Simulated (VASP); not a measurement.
# TiB2 (P6/mmm) in VASP: single point with r2SCAN

Aim: the single point of TiB2 with r2SCAN.

Everything below comes from runs of VASP 6.6.1. Logs are shortened: lines on timing, memory, paths and dates and some standing lists are left out, and cuts for length are marked.

### 1 The cell of the first run

The structure is hexagonal, space group P6/mmm (No. 191). Conventional cell: a = 3.025 Å, b = 3.025 Å, c = 3.223 Å, α = 90.00°, β = 90.00°, γ = 120.00°. Ti (site symmetry 6/mmm) has 12 B at 2.38 Å and 8 Ti at 3.02 to 3.22 Å within 3.3 Å. Within 2.4 Å of B (site symmetry -6m2) lie 3 B at 1.75 Å and 6 Ti at 2.38 Å.

### 2 Single point, r2SCAN

POSCAR reads:

```
TiB2
1.0
    3.0246126009      0.0000002885      0.0000000000
   -1.5123065504      2.6193912047      0.0000000000
    0.0000000000      0.0000000000      3.2227319003
Ti B
1 2
Direct
    0.0000000000      0.0000000000      0.0000000000
    0.3333333333      0.6666666667      0.5000000000
    0.6666666667      0.3333333333      0.5000000000
```

INCAR.step1 reads:

```
SYSTEM = TiB2
PREC = Accurate
ENCUT = 550
ISMEAR = 0
SIGMA = 0.1
LREAL = .False.
LASPH = .True.
NELM = 120
NBANDS = 16
GGA = PE
ALGO = Normal
EDIFF = 1E-5
LWAVE = .True.
LCHARG = .False.
GGA_COMPAT = .False.
```

INCAR.step2 reads:

```
SYSTEM = TiB2
PREC = Accurate
ENCUT = 550
EDIFF = 1E-6
ISMEAR = 0
SIGMA = 0.1
LREAL = .False.
LASPH = .True.
NELM = 120
ALGO = Normal
ISIF = 2
LWAVE = .False.
LCHARG = .True.
METAGGA = R2SCAN
LMIXTAU = .True.
LELF = .True.
LVHAR = .True.
NBANDS = 16
ISTART = 1
GGA_COMPAT = .False.
```

KPOINTS reads:

```
regular mesh
0
Gamma
  18 18 14
  0 0 0
```

Potentials or basis: VASP PAW PBE potentials, release 64 (Ti_sv, B).

The run is started by

```bash
> cat potpaw_PBE.64/Ti_sv/POTCAR potpaw_PBE.64/B/POTCAR > POTCAR
> cp INCAR.step1 INCAR
> mpirun -np 1 vasp_std > vasp.out
> cp INCAR.step2 INCAR
> mpirun -np 1 vasp_std > vasp.out
```

OUTCAR:

```text
SYSTEM = TiB2
   PREC = Accurate
   ENCUT = 550
   EDIFF = 1E-6
   ISMEAR = 0
   LREAL = .False.
   LASPH = .True.
   NELM = 120
   ISIF = 2
   METAGGA = R2SCAN
   ISTART = 1

 ion  position               nearest neighbor table
   1  0.000  0.000  0.000-   2 2.38   3 2.38   2 2.38   3 2.38   3 2.38   3 2.38   2 2.38   2 2.38
                             3 2.38   3 2.38   2 2.38   2 2.38
   2  0.333  0.667  0.500-   3 1.75   3 1.75   3 1.75   1 2.38   1 2.38   1 2.38   1 2.38   1 2.38
                             1 2.38
   3  0.667  0.333  0.500-   2 1.75   2 1.75   2 1.75   1 2.38   1 2.38   1 2.38   1 2.38   1 2.38
                             1 2.38

  LATTYP: Found a hexagonal cell.
 ALAT       =     3.0246126009
 C/A-ratio  =     1.0655023719

  Lattice vectors:

 A1 = (   3.0246126009,   0.0000002885,   0.0000000000)
 A2 = (  -1.5123065504,   2.6193912047,   0.0000000000)
 A3 = (   0.0000000000,   0.0000000000,   3.2227319003)

Analysis of symmetry for initial positions (statically):
=====================================================================
 Subroutine PRICEL returns:
 Original cell was already a primitive cell.

 Routine SETGRP: Setting up the symmetry group for a
 hexagonal supercell.

 Subroutine GETGRP returns: Found 24 space group operations
 (whereof 24 operations were pure point group operations)
 out of a pool of 24 trial point group operations.

The static configuration has the point symmetry D_6h.

Analysis of symmetry for dynamics (positions and initial velocities):
=====================================================================
 Subroutine PRICEL returns:
 Original cell was already a primitive cell.

 Routine SETGRP: Setting up the symmetry group for a
 hexagonal supercell.

 Subroutine GETGRP returns: Found 24 space group operations
 (whereof 24 operations were pure point group operations)
 out of a pool of 24 trial point group operations.

The dynamic configuration has the point symmetry D_6h.

 Subroutine INISYM returns: Found 24 space group operations
 (whereof 24 operations are pure point group operations),
 and found     1 'primitive' translations

----------------------------------------------------------------------------------------

                                     Primitive cell

  volume of cell :      25.5326

[... 89 lines left out ...]
   NELM   =    120;   NELMIN=  2; NELMDL=  0     # of ELM steps
   EDIFF  = 0.1E-05   stopping-criterion for ELM
   LREAL  =      F    real-space projection
   EDIFFG = 0.1E-04   stopping-criterion for IOM
   NSW    =      0    number of steps for IOM
   IBRION =     -1    ionic relax: 0-MD 1-quasi-New 2-CG
   NFREE  =      0    steps in history (QN), initial steepest desc. (CG)
   ISIF   =      2    stress and relaxation
   ISYM   =      2    0-nonsym 1-usesym 2-fastsym
   POTIM  = 0.5000    time-step for ionic-motion
   TEBEG  =    0.0;   TEEND  =   0.0 temperature during run
   PSTRESS=    0.0 pullay stress
   NELECT =      18.0000    total number of electrons
   NUPDOWN=      -1.0000    fix difference up-down
   EMIN   =  10.00;   EMAX   =-10.00  energy-range for DOS
   EFERMI =   0.00;   METHOD = LEGACY
   ISMEAR =     0;   SIGMA  =   0.10  broadening in eV -4-tet -1-fermi 0-gaus
   EFERMI_NEDOS =   21; number of points for ismear=-14 and -15
   IALGO  =     38    algorithm
   IMIX   =      4    mixing-type and parameters
     AMIX     =   0.40;   BMIX     =  1.00
     AMIX_MAG =   1.60;   BMIX_MAG =  1.00
  volume/ion in A,a.u.               =       8.51        57.43
  Fermi-wavevector in a.u.,A,eV,Ry     =   1.457027  2.753382 28.884179  2.122927
  Thomas-Fermi vector in A             =   2.573876
   LORBIT       =      0    0 simple, 1 ext, 2 COOP (PROOUT), +10 PAW based schemes
   METAGGA = R2SCAN    functional components
   LHFCALC =     F    Hartree Fock is set to
   AEXX    =    0.0000 exact exchange contribution
   IVDW    =     0    specifies the selected vdW correction
   LEPSILON=     F    determine dielectric tensor
   LRPA    =     F    only Hartree local field effects (RPA)
 non-spin polarized calculation
 Gauss-broadening in eV      SIGMA  =   0.10
  energy-cutoff  :      550.00
  volume of cell :       25.53
 maximum number of plane-waves:       768
 NGX is ok and might be reduce to    24

 number of electron      18.0000003 magnetization

 Free energy of the ion-electron system (eV)
  ---------------------------------------------------
  ext. energy  EPLUGINS =         0.00000000
  ---------------------------------------------------
  free energy    TOTEN  =       -30.97438061 eV

  energy without entropy =      -30.97277666  energy(sigma->0) =      -30.97357863

 E-fermi :  10.2477     XC(G=0): -13.7699

 val. band max:       10.2345290477   @ k =   0.0556   0.0556   0.5000
 cond. band min:      10.2678399411   @ k =   0.0000   0.0000   0.3571
 fundamental gap:      0.0333108934
 Fermi energy:        10.2476559940

 k-point     1 :       0.0000    0.0000    0.0000
  band No.  band energies     occupation
      1     -49.1852      2.00000
      2     -24.5027      2.00000
      3     -24.1687      2.00000
      4     -24.1687      2.00000
      5      -4.3156      2.00000
      6       7.4130      2.00000
[... 433 lines left out ...]
      3     -24.4274      2.00000
      4     -24.2958      2.00000
      5      -0.5389      2.00000
      6       1.2028      2.00000
[... 8 lines left out ...]
     15      18.4108      0.00000
     16      19.4463      0.00000

 [... further k-points ...]

------------------------ aborting loop because EDIFF is reached ----------------------------------------

  FORCE on cell =-STRESS in cart. coord.  units (eV):
  Direction    XX          YY          ZZ          XY          YZ          ZX
  --------------------------------------------------------------------------------------
  -------------------------------------------------------------------------------------
  Total        0.1278565      0.1278565      0.1506375     -0.0000000      0.0000000      0.0000000
  in kB        8.0230438      8.0230438      9.4525612     -0.0000000      0.0000000      0.0000000
  external PRESSURE =       8.4995496 kB  Pullay stress =       0.0000000 kB

 VOLUME and BASIS-vectors are now :
 -----------------------------------------------------------------------------
  energy-cutoff  :      550.00
  volume of cell :       25.53
      direct lattice vectors                 reciprocal lattice vectors
     3.024612601  0.000000289  0.000000000     0.330620835  0.190884070  0.000000000
    -1.512306550  2.619391205  0.000000000    -0.000000036  0.381768078  0.000000000
     0.000000000  0.000000000  3.222731900     0.000000000  0.000000000  0.310295746

 POSITION                                       TOTAL-FORCE (eV/Angst)
 -----------------------------------------------------------------------------------
      0.00000      0.00000      0.00000        -0.000000      0.000000     -0.000000
     -0.00000      1.74626      1.61137        -0.000000      0.000000      0.000000
      1.51231      0.87313      1.61137         0.000000      0.000000     -0.000000
 -----------------------------------------------------------------------------------
    total drift:                               -0.000000      0.000000     -0.000000

  FREE ENERGIE OF THE ION-ELECTRON SYSTEM (eV)
  ---------------------------------------------------
  free  energy   TOTEN  =       -30.9743806087 eV

  energy  without entropy=      -30.9727766553  energy(sigma->0) =      -30.97357863
```

OSZICAR.step1:

```text
N       E                     dE             d eps       ncg     rms          rms(c)
DAV:   1     0.127163018503E+03    0.12716E+03   -0.93592E+03  9480   0.134E+03
DAV:   2    -0.220571924387E+02   -0.14922E+03   -0.14383E+03 10096   0.352E+02
DAV:   3    -0.294256023460E+02   -0.73684E+01   -0.73088E+01 13968   0.752E+01
DAV:   4    -0.295985948778E+02   -0.17299E+00   -0.17292E+00 11320   0.102E+01
DAV:   5    -0.296032779704E+02   -0.46831E-02   -0.46830E-02 13768   0.140E+00    0.168E+01
DAV:   6    -0.244429233200E+02    0.51604E+01   -0.20692E+01 13632   0.486E+01    0.382E+00
DAV:   7    -0.244293676030E+02    0.13556E-01   -0.10487E+00 10144   0.117E+01    0.337E+00
DAV:   8    -0.244320971968E+02   -0.27296E-02   -0.81680E-02 15520   0.240E+00    0.784E-01
DAV:   9    -0.244307970824E+02    0.13001E-02   -0.34563E-02 11888   0.236E+00    0.265E-01
DAV:  10    -0.244302919202E+02    0.50516E-03   -0.26462E-03 12648   0.625E-01    0.624E-02
DAV:  11    -0.244303198799E+02   -0.27960E-04   -0.47473E-04 13224   0.244E-01    0.569E-02
DAV:  12    -0.244303062101E+02    0.13670E-04   -0.90559E-05 10904   0.122E-01    0.911E-03
DAV:  13    -0.244303056075E+02    0.60261E-06   -0.36583E-06  5704   0.193E-02
   1 F= -.24430306E+02 E0= -.24429449E+02  d E =-.171412E-02
```

Run time: 6.7 min. Hardware: 1 thread of Intel Xeon 8481C, shared host; peak memory 0.25 GiB.

Results:

```
Free energy            : -30.9744 eV
Pressure               : 0.8 GPa
Band gap on the k mesh : zero (bands 9 and 10 overlap by 0.67 eV)
```

Levels at points of the mesh, in eV from the Fermi level:
```
           k point  band 7  band 8  band 9  band 10  band 11  band 12
(0.00, 0.00, 0.00)   -2.83   -2.65   -2.25     1.95     1.95     3.83
(0.50, 0.00, 0.00)   -3.61   -3.52   -2.44     1.35     2.84     3.35
(0.00, 0.00, 0.50)   -0.68   -0.68   -0.27    -0.27     0.43     0.43
(0.50, 0.00, 0.50)   -5.03   -4.15   -3.56     2.60     3.03     4.61
```

Caveat: the PAW data sets were made with another functional, which shifts forces and pressure a little.

The gap in the log of VASP goes by the Fermi energy; the results here count the filled bands.